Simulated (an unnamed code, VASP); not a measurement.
# WSe2: VASP beside the unnamed code

```
W Se
1.0
     3.31794    0.06221    0.00000
    -1.60509    2.84231    0.00000
     0.00000    0.00000   16.65814
W Se
1 2
Direct
  0.00000 0.00000 0.00000
  0.33333 0.66667 0.09979
  0.33333 0.66667 0.90021
```

Change from the starting cell: strain +0.0375 x Voigt [0, 0, 0, 0, 0, 1], atoms carried along.

Alike in both runs: task single point; functional PBEsol; dispersion D3(BJ); k mesh 12 × 12 × 2; occupations gaussian, width 0.05 eV; no spin polarisation.

```csv
,VASP,unnamed code
version,VASP 6.6.1,unnamed code
potentials or method,"VASP PAW PBE potentials, release 64 (W_sv, Se)","scalar-relativistic, plane waves, PAW"
plane-wave cutoff (eV),520,420
valence electrons in the cell,26,46
```

VASP gave:

* gap on the k mesh at the Fermi level (eV): 1.51
* least direct gap on the mesh (eV): 1.51
* rms of the force components (eV/Å): 0.124

What did the unnamed code give for the same quantities?

gap on the k mesh at the Fermi level (eV): 1.52; least direct gap on the mesh (eV): 1.52; rms of the force components (eV/Å): 0.138.

VASP's potentials were made for PBE, not for PBEsol. Atom by atom the forces differ by 0.027 eV/Å (rms over components). VASP's potentials hold 26 valence electrons a cell and the unnamed code's 46, so a difference there can come from the potentials and not from the codes.

Spin-orbit coupling is off throughout.

How long it took:

|  | VASP | unnamed code |
| --- | --- | --- |
| wall time | not given | 71 s |
| run on | 1 core | 1 thread |
| processor | AMD EPYC 9R45 (Zen 5) | Intel Xeon at 2.5 GHz (Skylake/Cascade Lake) |
| launch command | `mpirun -np 1 vasp_std > vasp.out` | `dft run input.yaml --threads 1 --pin off --max-ram 2560MiB --backend cpu --events-out ev --progress --plain --runs-dir out` |

Each run was timed once on a host shared with other jobs, which can slow it. A time includes anything else that the run computed. The unnamed code was a development build.
